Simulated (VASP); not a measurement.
# HgTe (I-4m2) in VASP: single point with r2SCAN

Aim: the single point of HgTe with r2SCAN.

Everything below comes from runs of VASP 6.6.1. Logs are shortened: lines on timing, memory, paths and dates and some standing lists are left out, and cuts for length are marked.

## (1) The cell of the first run

Symmetry: I-4m2, No. 119, tetragonal system. Conventional cell: a = 6.091 Å, b = 6.091 Å, c = 3.119 Å, α = 90.00°, β = 90.00°, γ = 90.00°. Within 4.1 Å of Hg (site symmetry -4m2) lie 2 Hg at 3.12 Å and 8 Te at 3.14 to 3.84 Å. Te (site symmetry -4m2) has 2 Te at 3.12 Å and 8 Hg at 3.14 to 3.84 Å within 4.1 Å.

## (2) Single point, r2SCAN

Contents of POSCAR:

```
HgTe
1.0
   -3.0456030000      3.0456030000      1.5594100000
    3.0456030000     -3.0456030000      1.5594100000
    3.0456030000      3.0456030000     -1.5594100000
Hg Te
1 1
Direct
    0.2500000000      0.7500000000      0.5000000000
    0.0000000000      0.0000000000      0.0000000000
```

Contents of INCAR.step1:

```
  ALGO = Normal
  EDIFF = 1E-5
  ENCUT = 550
  GGA = PE
  GGA_COMPAT = F
  ISMEAR = -1
  LASPH = T
  LCHARG = F
  LREAL = F
  LWAVE = T
  NBANDS = 16
  NELM = 120
  PREC = Accurate
  SIGMA = 0.1
```

Contents of INCAR.step2:

```
  ALGO = Normal
  EDIFF = 1E-6
  ENCUT = 550
  GGA_COMPAT = F
  ISIF = 2
  ISMEAR = -1
  ISTART = 1
  LASPH = T
  LCHARG = T
  LELF = T
  LMIXTAU = T
  LREAL = F
  LVHAR = T
  LWAVE = F
  METAGGA = R2SCAN
  NBANDS = 16
  NELM = 120
  PREC = Accurate
  SIGMA = 0.1
```

Contents of KPOINTS:

```
k-points
0
Gamma
  6 6 6
```

Potentials or basis: VASP PAW PBE potentials, release 64 (Hg, Te).

Launch:

```bash
$ cat potpaw_PBE.64/Hg/POTCAR potpaw_PBE.64/Te/POTCAR > POTCAR
$ cp INCAR.step1 INCAR
$ mpirun -np 1 vasp_std > vasp.out
$ cp INCAR.step2 INCAR
$ mpirun -np 1 vasp_std > vasp.out
```

OUTCAR:

```text
EDIFF = 1E-6
   ENCUT = 550
   ISIF = 2
   ISMEAR = -1
   ISTART = 1
   LASPH = T
   LREAL = F
   METAGGA = R2SCAN
   NELM = 120
   PREC = Accurate

 ion  position               nearest neighbor table
   1  0.250  0.750  0.500-   2 3.14   2 3.14   2 3.14   2 3.14
   2  0.000  0.000  0.000-   1 3.14   1 3.14   1 3.14   1 3.14

  LATTYP: Found a body centered tetragonal cell.
 ALAT       =     6.0912060000
 C/A-ratio  =     0.5120201156

  Lattice vectors:

 A1 = (  -3.0456030000,   3.0456030000,   1.5594100000)
 A2 = (   3.0456030000,  -3.0456030000,   1.5594100000)
 A3 = (   3.0456030000,   3.0456030000,  -1.5594100000)

Analysis of symmetry for initial positions (statically):
=====================================================================
 Subroutine PRICEL returns:
 Original cell was already a primitive cell.

 Routine SETGRP: Setting up the symmetry group for a
 body centered tetragonal supercell.

 Subroutine GETGRP returns: Found  8 space group operations
 (whereof  8 operations were pure point group operations)
 out of a pool of 16 trial point group operations.

The static configuration has the point symmetry D_2d.

Analysis of symmetry for dynamics (positions and initial velocities):
=====================================================================
 Subroutine PRICEL returns:
 Original cell was already a primitive cell.

 Routine SETGRP: Setting up the symmetry group for a
 body centered tetragonal supercell.

 Subroutine GETGRP returns: Found  8 space group operations
 (whereof  8 operations were pure point group operations)
 out of a pool of 16 trial point group operations.

The dynamic configuration has the point symmetry D_2d.

 Subroutine INISYM returns: Found  8 space group operations
 (whereof  8 operations are pure point group operations),
 and found     1 'primitive' translations

----------------------------------------------------------------------------------------

                                     Primitive cell

  volume of cell :      57.8585

  direct lattice vectors                    reciprocal lattice vectors
    -3.045603000  3.045603000  1.559410000     0.000000000  0.164171102  0.320634086
     3.045603000 -3.045603000  1.559410000     0.164171102  0.000000000  0.320634086
     3.045603000  3.045603000 -1.559410000     0.164171102  0.164171102  0.000000000

  length of vectors
     4.580737366  4.580737366  4.580737366     0.360219888  0.360219888  0.232172999
[... 73 lines left out ...]
   ISTART =      1    job   : 0-new  1-cont  2-samecut
   ICHARG =      0    charge: 1-file 2-atom 10-const
   ISPIN  =      1    spin polarized calculation?
   LNONCOLLINEAR =      F non collinear calculations
   LSORBIT =      F    spin-orbit coupling
   LASPH  =      T    aspherical Exc in radial PAW
   ENCUT  =  550.0 eV  40.42 Ry    6.36 a.u.   8.76  8.76  8.76*2*pi/ulx,y,z
   NELM   =    120;   NELMIN=  2; NELMDL=  0     # of ELM steps
   EDIFF  = 0.1E-05   stopping-criterion for ELM
   LREAL  =      F    real-space projection
[... 7 lines left out ...]
   TEBEG  =    0.0;   TEEND  =   0.0 temperature during run
   PSTRESS=    0.0 pullay stress
   NELECT =      18.0000    total number of electrons
   NUPDOWN=      -1.0000    fix difference up-down
   EMIN   =  10.00;   EMAX   =-10.00  energy-range for DOS
   EFERMI =   0.00;   METHOD = LEGACY
   ISMEAR =    -1;   SIGMA  =   0.10  broadening in eV -4-tet -1-fermi 0-gaus
   EFERMI_NEDOS =   21; number of points for ismear=-14 and -15
   IALGO  =     38    algorithm
   IMIX   =      4    mixing-type and parameters
     AMIX     =   0.40;   BMIX     =  1.00
     AMIX_MAG =   1.60;   BMIX_MAG =  1.00
  volume/ion in A,a.u.               =      28.93       195.22
  Fermi-wavevector in a.u.,A,eV,Ry     =   1.109286  2.096246 16.742166  1.230515
  Thomas-Fermi vector in A             =   2.245823
   LORBIT       =      0    0 simple, 1 ext, 2 COOP (PROOUT), +10 PAW based schemes
   METAGGA = R2SCAN    functional components
   LHFCALC =     F    Hartree Fock is set to
   AEXX    =    0.0000 exact exchange contribution
   IVDW    =     0    specifies the selected vdW correction
   LEPSILON=     F    determine dielectric tensor
   LRPA    =     F    only Hartree local field effects (RPA)
 non-spin polarized calculation
  energy-cutoff  :      550.00
  volume of cell :       57.86
 maximum number of plane-waves:      1710
   NGX = 17   NGY = 17   NGZ = 17

 number of electron      18.0000002 magnetization

 Free energy of the ion-electron system (eV)
  ---------------------------------------------------
  ext. energy  EPLUGINS =         0.00000000
  ---------------------------------------------------
  free energy    TOTEN  =       -74.63464332 eV

  energy without entropy =      -74.57734805  energy(sigma->0) =      -74.60599569

 E-fermi :   4.5329     XC(G=0): -10.3454

 val. band max:        4.5242652963   @ k =  -0.1667  -0.3333   0.1667
 cond. band min:       4.5430438741   @ k =  -0.3333   0.5000   0.3333
 fundamental gap:      0.0187785777
 Fermi energy:         4.5328746699

 k-point     1 :       0.0000    0.0000    0.0000
  band No.  band energies     occupation
      1      -8.7439      2.00000
      2      -3.3552      2.00000
      3      -2.6389      2.00000
      4      -2.5756      2.00000
      5      -2.1478      2.00000
      6      -2.1478      2.00000
[... 433 lines left out ...]
      3      -2.9299      2.00000
      4      -2.6349      2.00000
      5      -2.3724      2.00000
      6      -1.8197      2.00000
[... 8 lines left out ...]
     15      15.1577      0.00000
     16      16.7803      0.00000

 [... further k-points ...]

------------------------ aborting loop because EDIFF is reached ----------------------------------------

  FORCE on cell =-STRESS in cart. coord.  units (eV):
  Direction    XX          YY          ZZ          XY          YZ          ZX
  --------------------------------------------------------------------------------------
  -------------------------------------------------------------------------------------
  Total       -0.2258150     -0.2258150     -0.3770704      0.0000000     -0.0000000      0.0000000
  in kB       -6.2531169     -6.2531169    -10.4415770      0.0000000     -0.0000000      0.0000000
  external PRESSURE =      -7.6492703 kB  Pullay stress =       0.0000000 kB

 VOLUME and BASIS-vectors are now :
 -----------------------------------------------------------------------------
  energy-cutoff  :      550.00
  volume of cell :       57.86
      direct lattice vectors                 reciprocal lattice vectors
    -3.045603000  3.045603000  1.559410000     0.000000000  0.164171102  0.320634086
     3.045603000 -3.045603000  1.559410000     0.164171102  0.000000000  0.320634086
     3.045603000  3.045603000 -1.559410000     0.164171102  0.164171102  0.000000000

 POSITION                                       TOTAL-FORCE (eV/Angst)
 -----------------------------------------------------------------------------------
      3.04560      0.00000      0.77970         0.000000     -0.000000     -0.000000
      0.00000      0.00000      0.00000        -0.000000      0.000000      0.000000
 -----------------------------------------------------------------------------------
    total drift:                                0.000000     -0.000000      0.000000

  FREE ENERGIE OF THE ION-ELECTRON SYSTEM (eV)
  ---------------------------------------------------
  free  energy   TOTEN  =       -74.6346433223 eV

  energy  without entropy=      -74.5773480544  energy(sigma->0) =      -74.60599569
```

OUTCAR.step1:

```text
EDIFF = 1E-5
   ENCUT = 550
   GGA = PE
   ISMEAR = -1
   LASPH = T
   LREAL = F
[... 675 lines left out ...]
 -----------------------------------------------------------------------------------
      3.04560      0.00000      0.77970         0.000000      0.000000     -0.000000
      0.00000      0.00000      0.00000        -0.000000     -0.000000      0.000000
 -----------------------------------------------------------------------------------
    total drift:                                0.000000     -0.000000     -0.000000

  FREE ENERGIE OF THE ION-ELECTRON SYSTEM (eV)
  ---------------------------------------------------
  free  energy   TOTEN  =        -3.1760572037 eV

  energy  without entropy=       -3.1171201255  energy(sigma->0) =       -3.14658866
```

OSZICAR.step1:

```text
N       E                     dE             d eps       ncg     rms          rms(c)
DAV:   1     0.102441671281E+03    0.10244E+03   -0.81474E+03   960   0.101E+03
DAV:   2    -0.245756916154E+00   -0.10269E+03   -0.95082E+02  1176   0.234E+02
DAV:   3    -0.327939729487E+01   -0.30336E+01   -0.30266E+01  1152   0.402E+01
DAV:   4    -0.329267183591E+01   -0.13275E-01   -0.13274E-01  1264   0.289E+00
DAV:   5    -0.329283522647E+01   -0.16339E-03   -0.16339E-03  1176   0.322E-01    0.702E+00
DAV:   6    -0.318092385049E+01    0.11191E+00   -0.28606E-01  1136   0.621E+00    0.470E+00
DAV:   7    -0.317639531811E+01    0.45285E-02   -0.30035E-02  1000   0.128E+00    0.185E+00
DAV:   8    -0.317601580143E+01    0.37952E-03   -0.31640E-03  1208   0.381E-01    0.230E-01
DAV:   9    -0.317605373093E+01   -0.37929E-04   -0.18744E-04  1160   0.920E-02    0.694E-02
DAV:  10    -0.317605720372E+01   -0.34728E-05   -0.57598E-05  1216   0.568E-02
   1 F= -.31760572E+01 E0= -.31465887E+01  d E =-.589371E-01
```

Wall time 2.2 min (1 thread of Intel Xeon (Emerald Rapids), shared host); peak memory 0.23 GiB.

What came out:

| Item | Value |
| --- | --- |
| Free energy | -74.6346 eV |
| Pressure | -0.8 GPa |
| Band gap on the k mesh | zero (bands 9 and 10 overlap by 3.89 eV) |

Caveat: the k points lie up to 0.38 Å⁻¹ apart, too coarse for converged energies and pressures of a metal; the PAW data sets were made with another functional, which shifts forces and pressure a little; spin-orbit coupling is left out, which moves the levels of the heavy elements.
